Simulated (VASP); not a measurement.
# V (Fmmm) in VASP: single point with PBEsol

Aim: the single point of V with PBEsol.

All numbers are computed with VASP 6.6.1; they aren't measurements. Logs are shortened: lines on timing, memory, paths and dates and some standing lists are left out, and cuts for length are marked.

## (1) The cell of the first run

It takes space group Fmmm (No. 69, orthorhombic). Conventional cell: a = 2.833 Å, b = 4.252 Å, c = 8.864 Å, α = 90.00°, β = 90.00°, γ = 90.00°. V (site symmetry mm2) has 11 V at 2.41 to 2.94 Å within 3.2 Å.

## (2) Single point, PBEsol

Input file INCAR:

```
SYSTEM = V
ALGO = Fast
EDIFF = 1E-6
ENCUT = 520
GGA = PS
ISIF = 2
ISMEAR = 0
LASPH = .True.
LCHARG = .False.
LREAL = .False.
LWAVE = .False.
NBANDS = 34
NELM = 60
PREC = Accurate
SIGMA = 0.1
```

Input file KPOINTS:

```
k-points
0
Gamma
  6 6 4
  0 0 0
```

Input file POSCAR:

```
V
1.0
    1.4166105484     -4.4320534052      0.0000000000
    1.4166105484      4.4320534052      0.0000000000
    0.0000000000      0.0000000000      4.2523371861
V
4
Direct
    0.1356624140      0.8643375860      0.9999983342
    0.6356624140      0.3643375860      0.5000016658
    0.8643375860      0.1356624140      0.0000016658
    0.3643375860      0.6356624140      0.4999983342
```

Potentials or basis: VASP PAW PBE potentials, release 64 (V_sv).

Started as:

```
$ cat potpaw_PBE.64/V_sv/POTCAR > POTCAR
$ mpirun -np 1 vasp_std > vasp.out
```

OUTCAR:

```text
SYSTEM = V
   EDIFF = 1E-6
   ENCUT = 520
   GGA = PS
   ISIF = 2
   ISMEAR = 0
   LASPH = .True.
   LREAL = .False.
   NELM = 60
   PREC = Accurate

 ion  position               nearest neighbor table
   1  0.136  0.864  1.000-   3 2.41   3 2.47   3 2.47   2 2.55   2 2.55   2 2.55   2 2.55
   2  0.636  0.364  0.500-   4 2.41   4 2.47   4 2.47   1 2.55   1 2.55   1 2.55   1 2.55
   3  0.864  0.136  0.000-   1 2.41   1 2.47   1 2.47   4 2.55   4 2.55   4 2.55   4 2.55
   4  0.364  0.636  0.500-   2 2.41   2 2.47   2 2.47   3 2.55   3 2.55   3 2.55   3 2.55

  LATTYP: Found a base centered orthorhombic cell.
 ALAT       =     2.8332210968
 B/A-ratio  =     3.1286322202
 C/A-ratio  =     1.5008843436

  Lattice vectors:

 A1 = (   1.4166105484,  -4.4320534052,   0.0000000000)
 A2 = (   1.4166105484,   4.4320534052,   0.0000000000)
 A3 = (   0.0000000000,   0.0000000000,   4.2523371861)

Analysis of symmetry for initial positions (statically):
=====================================================================
 Subroutine PRICEL returns following result:

  LATTYP: Found a face centered orthorhombic cell.
 ALAT       =     2.8332210969
 B/A-ratio  =     1.5008843435
 C/A-ratio  =     3.1286322201

  Lattice vectors:

 A1 = (   0.0000000000,  -4.4320534052,   2.1261827601)
 A2 = (   1.4166105484,  -4.4320534052,   0.0000283342)
 A3 = (   1.4166105484,   0.0000000000,   2.1261827601)

   2 primitive cells build up your supercell.

 Routine SETGRP: Setting up the symmetry group for a
 base centered orthorhombic supercell.

 Subroutine GETGRP returns: Found  8 space group operations
 (whereof  8 operations were pure point group operations)
 out of a pool of  8 trial point group operations.

The static configuration has the point symmetry D_2h.

Analysis of symmetry for dynamics (positions and initial velocities):
=====================================================================
 Subroutine PRICEL returns following result:

  LATTYP: Found a face centered orthorhombic cell.
 ALAT       =     2.8332210969
 B/A-ratio  =     1.5008843435
 C/A-ratio  =     3.1286322201

  Lattice vectors:

 A1 = (   0.0000000000,  -4.4320534052,   2.1261827601)
 A2 = (   1.4166105484,  -4.4320534052,   0.0000283342)
 A3 = (   1.4166105484,   0.0000000000,   2.1261827601)

   2 primitive cells build up your supercell.

 Routine SETGRP: Setting up the symmetry group for a
 base centered orthorhombic supercell.

 Subroutine GETGRP returns: Found  8 space group operations
 (whereof  8 operations were pure point group operations)
 out of a pool of  8 trial point group operations.

The dynamic configuration has the point symmetry D_2h.

 Subroutine INISYM returns: Found  8 space group operations
 (whereof  8 operations are pure point group operations),
 and found     2 'primitive' translations

----------------------------------------------------------------------------------------

                                     Primitive cell

  volume of cell :      26.6983

  direct lattice vectors                    reciprocal lattice vectors
     0.000000000 -4.432053405  2.126182760    -0.352957510 -0.112813773  0.235164794
     1.416610548 -4.432053405  0.000028334     0.352957510 -0.112815277 -0.235164794
     1.416610548  0.000000000  2.126182760     0.352952806  0.112815277  0.235164794

  length of vectors
     4.915663792  4.652943459  2.554885237     0.438871771  0.438872158  0.438868375

  position of ions in fractional coordinates (direct lattice)
     0.135659844  0.135664984  0.864335016
     0.864333493  0.864341679  0.135658321

  ion indices of the primitive-cell ions
   primitive index   ion index
                 1           1
                 2           3

----------------------------------------------------------------------------------------

 KPOINTS: k-points

Automatic generation of k-mesh.
 Grid dimensions read from file:
 generate k-points for:    6    6    4

 Generating k-lattice:

  Cartesian coordinates                     Fractional coordinates (reciprocal lattice)
     0.058825860 -0.018802421  0.000000000     0.166666667  0.000000000  0.000000000
     0.058825860  0.018802421  0.000000000     0.000000000  0.166666667  0.000000000
     0.000000000  0.000000000  0.058791199     0.000000000  0.000000000  0.250000000

  Length of vectors
     0.061757694  0.061757694  0.058791199

  Shift w.r.t. Gamma in fractional coordinates (k-lattice)
     0.000000000  0.000000000  0.000000000

 Subroutine IBZKPT returns following result:
 ===========================================

 Found     39 irreducible k-points:

 Following reciprocal coordinates:
            Coordinates               Weight
  0.000000  0.000000  0.000000      1.000000
  0.166667  0.000000  0.000000      4.000000
  0.333333 -0.000000  0.000000      4.000000
  0.500000  0.000000  0.000000      2.000000
  0.166667  0.166667  0.000000      2.000000
  0.333333  0.166667  0.000000      4.000000
[... 16 lines left out ...]
  0.333333  0.333333  0.250000      4.000000
  0.500000  0.333333  0.250000      8.000000
 [... further k-points ...]
   k-points           NKPTS =     39   k-points in BZ     NKDIM =     39   number of bands    NBANDS=     34
   number of dos      NEDOS =    301   number of ions     NIONS =      4
   total plane-waves  NPLWV =  41472
   dimension x,y,z NGX =    36 NGY =   36 NGZ =   32
   dimension x,y,z NGXF=    72 NGYF=   72 NGZF=   64
   ions per type =               4
   NGX,Y,Z   is equivalent  to a cutoff of  12.86, 12.86, 12.51 a.u.
   NGXF,Y,Z  is equivalent  to a cutoff of  25.73, 25.73, 25.02 a.u.
 SYSTEM =  V
   PREC   = accura    normal or accurate (medium, high low for compatibility)
   ISTART =      0    job   : 0-new  1-cont  2-samecut
   ICHARG =      2    charge: 1-file 2-atom 10-const
   ISPIN  =      1    spin polarized calculation?
   LNONCOLLINEAR =      F non collinear calculations
   LSORBIT =      F    spin-orbit coupling
   LASPH  =      T    aspherical Exc in radial PAW
   ENCUT  =  520.0 eV  38.22 Ry    6.18 a.u.   8.65  8.65  7.91*2*pi/ulx,y,z
   NELM   =     60;   NELMIN=  2; NELMDL= -5     # of ELM steps
   EDIFF  = 0.1E-05   stopping-criterion for ELM
   LREAL  =      F    real-space projection
   EDIFFG = 0.1E-04   stopping-criterion for IOM
   NSW    =      0    number of steps for IOM
   IBRION =     -1    ionic relax: 0-MD 1-quasi-New 2-CG
   NFREE  =      0    steps in history (QN), initial steepest desc. (CG)
   ISIF   =      2    stress and relaxation
   ISYM   =      2    0-nonsym 1-usesym 2-fastsym
   POTIM  = 0.5000    time-step for ionic-motion
   TEBEG  =    0.0;   TEEND  =   0.0 temperature during run
   PSTRESS=    0.0 pullay stress
   NELECT =      52.0000    total number of electrons
   NUPDOWN=      -1.0000    fix difference up-down
   EMIN   =  10.00;   EMAX   =-10.00  energy-range for DOS
   EFERMI =   0.00;   METHOD = LEGACY
   ISMEAR =     0;   SIGMA  =   0.10  broadening in eV -4-tet -1-fermi 0-gaus
   EFERMI_NEDOS =   21; number of points for ismear=-14 and -15
   IALGO  =     68    algorithm
   IMIX   =      4    mixing-type and parameters
     AMIX     =   0.40;   BMIX     =  1.00
     AMIX_MAG =   1.60;   BMIX_MAG =  1.00
  volume/ion in A,a.u.               =      13.35        90.08
  Fermi-wavevector in a.u.,A,eV,Ry     =   1.622700  3.066458 35.826252  2.633155
  Thomas-Fermi vector in A             =   2.716270
   LORBIT       =      0    0 simple, 1 ext, 2 COOP (PROOUT), +10 PAW based schemes
   GGA     = PS    functional components
   LHFCALC =     F    Hartree Fock is set to
   AEXX    =    0.0000 exact exchange contribution
   IVDW    =     0    specifies the selected vdW correction
   LEPSILON=     F    determine dielectric tensor
   LRPA    =     F    only Hartree local field effects (RPA)
 non-spin polarized calculation
 RMM-DIIS sequential band-by-band and
 Gauss-broadening in eV      SIGMA  =   0.10
  energy-cutoff  :      520.00
  volume of cell :       53.40
 maximum number of plane-waves:      1457
 NGX is ok and might be reduce to    36

 number of electron      51.9999983 magnetization

 Free energy of the ion-electron system (eV)
  ---------------------------------------------------
  ext. energy  EPLUGINS =         0.00000000
  ---------------------------------------------------
  free energy    TOTEN  =       -37.50569205 eV

  energy without entropy =      -37.48539366  energy(sigma->0) =      -37.49554285

 E-fermi :  10.0526     XC(G=0): -13.0546

 val. band max:        9.9991648219   @ k =   0.1667   0.1667   0.2500
 cond. band min:      10.0682213156   @ k =   0.3333   0.1667   0.2500
 fundamental gap:      0.0690564936
 Fermi energy:        10.0525640320

 k-point     1 :       0.0000    0.0000    0.0000
  band No.  band energies     occupation
      1     -53.7752      2.00000
      2     -53.5476      2.00000
      3     -53.5085      2.00000
      4     -53.3282      2.00000
      5     -28.3343      2.00000
      6     -28.0797      2.00000
[... 26 lines left out ...]
     33      11.8802      0.00000
     34      12.1773      0.00000

 k-point     2 :       0.1667    0.0000    0.0000
  band No.  band energies     occupation
      1     -53.7401      2.00000
      2     -53.5404      2.00000
      3     -53.5011      2.00000
      4     -53.3471      2.00000
      5     -28.2695      2.00000
      6     -28.0383      2.00000
[... 26 lines left out ...]
     33      12.0935      0.00000
     34      12.1194      0.00000

 k-point     3 :       0.3333   -0.0000    0.0000
  band No.  band energies     occupation
      1     -53.6515      2.00000
      2     -53.5302      2.00000
      3     -53.4843      2.00000
      4     -53.4008      2.00000
      5     -28.1256      2.00000
      6     -28.0114      2.00000
[... 26 lines left out ...]
     33      12.4784      0.00000
     34      12.5403      0.00000
[... 704 lines left out ...]
 k-point    23 :       0.3333    0.3333    0.2500
  band No.  band energies     occupation
      1     -53.5590      2.00000
      2     -53.5480      2.00000
      3     -53.5004      2.00000
      4     -53.4614      2.00000
      5     -28.0349      2.00000
      6     -27.9578      2.00000
[... 26 lines left out ...]
     33      12.0041      0.00000
     34      12.6688      0.00000

 k-point    24 :       0.5000    0.3333    0.2500
  band No.  band energies     occupation
      1     -53.6327      2.00000
      2     -53.5596      2.00000
      3     -53.4985      2.00000
      4     -53.4431      2.00000
      5     -27.8789      2.00000
      6     -27.8603      2.00000
[... 26 lines left out ...]
     33      12.0240      0.00000
     34      12.2106      0.00000

 [... further k-points ...]

------------------------ aborting loop because EDIFF is reached ----------------------------------------

  FORCE on cell =-STRESS in cart. coord.  units (eV):
  Direction    XX          YY          ZZ          XY          YZ          ZX
  --------------------------------------------------------------------------------------
  -------------------------------------------------------------------------------------
  Total        0.0875947      0.1170109      0.1162675     -0.0000000      0.0000000      0.0000000
  in kB        2.6283029      3.5109430      3.4886357     -0.0000000      0.0000000      0.0000000
  external PRESSURE =       3.2092939 kB  Pullay stress =       0.0000000 kB

 VOLUME and BASIS-vectors are now :
 -----------------------------------------------------------------------------
  energy-cutoff  :      520.00
  volume of cell :       53.40
      direct lattice vectors                 reciprocal lattice vectors
     1.416610548 -4.432053405  0.000000000     0.352955158 -0.112814525  0.000000000
     1.416610548  4.432053405  0.000000000     0.352955158  0.112814525  0.000000000
     0.000000000  0.000000000  4.252337186     0.000000000  0.000000000  0.235164794

 POSITION                                       TOTAL-FORCE (eV/Angst)
 -----------------------------------------------------------------------------------
      1.41661      3.22953      4.25233         0.000000      0.007134      0.000000
      1.41661     -1.20253      2.12618         0.000000      0.007134      0.000000
      1.41661     -3.22953      0.00001         0.000000     -0.007134      0.000000
      1.41661      1.20253      2.12616         0.000000     -0.007134      0.000000
 -----------------------------------------------------------------------------------
    total drift:                                0.000000      0.000000     -0.000000

  FREE ENERGIE OF THE ION-ELECTRON SYSTEM (eV)
  ---------------------------------------------------
  free  energy   TOTEN  =       -37.5056920452 eV

  energy  without entropy=      -37.4853936597  energy(sigma->0) =      -37.49554285
```

Wall time 56 s (1 thread of Intel Xeon Platinum 8559C (Emerald Rapids), shared host); peak memory 0.21 GiB.

Results:

```
Free energy            : -37.5057 eV
Pressure               : 0.3 GPa
Largest force          : 0.007 eV/Å
Band gap on the k mesh : zero (bands 26 and 27 overlap by 0.63 eV)
```

Forces in eV/Å, atoms in the order of the input:
```
V    0.000  0.007  0.000
V    0.000  0.007  0.000
V    0.000 -0.007  0.000
V    0.000 -0.007  0.000
```

Stress tensor (GPa, compression positive):
```
0.26 0.00 0.00
0.00 0.35 0.00
0.00 0.00 0.35
```

Levels at points of the mesh, in eV from the Fermi level:
```csv
k point,band 23,band 24,band 25,band 26,band 27,band 28,band 29,band 30
"(0.00, 0.00, 0.00)",-0.73,-0.21,0.03,0.17,0.82,1.28,1.33,1.35
"(0.50, 0.00, 0.00)",-1.20,-1.20,-1.10,-1.10,0.60,0.60,0.73,0.73
"(0.50, 0.50, 0.00)",-1.91,-1.07,-1.02,0.20,0.36,0.40,0.54,1.61
"(0.00, 0.00, 0.50)",-0.51,-0.51,-0.11,-0.11,0.48,0.48,1.10,1.10
"(0.50, 0.00, 0.50)",-1.65,-1.65,0.14,0.14,0.96,0.96,1.47,1.47
"(0.50, 0.50, 0.50)",-0.45,-0.45,-0.38,-0.38,0.30,0.30,0.84,0.84
```

Caveat: the k points lie up to 0.39 Å⁻¹ apart, too coarse for converged energies and pressures of a metal; the PAW data sets were made with another functional, which shifts forces and pressure a little.

The gap in the log of VASP goes by the Fermi energy; the results here count the filled bands.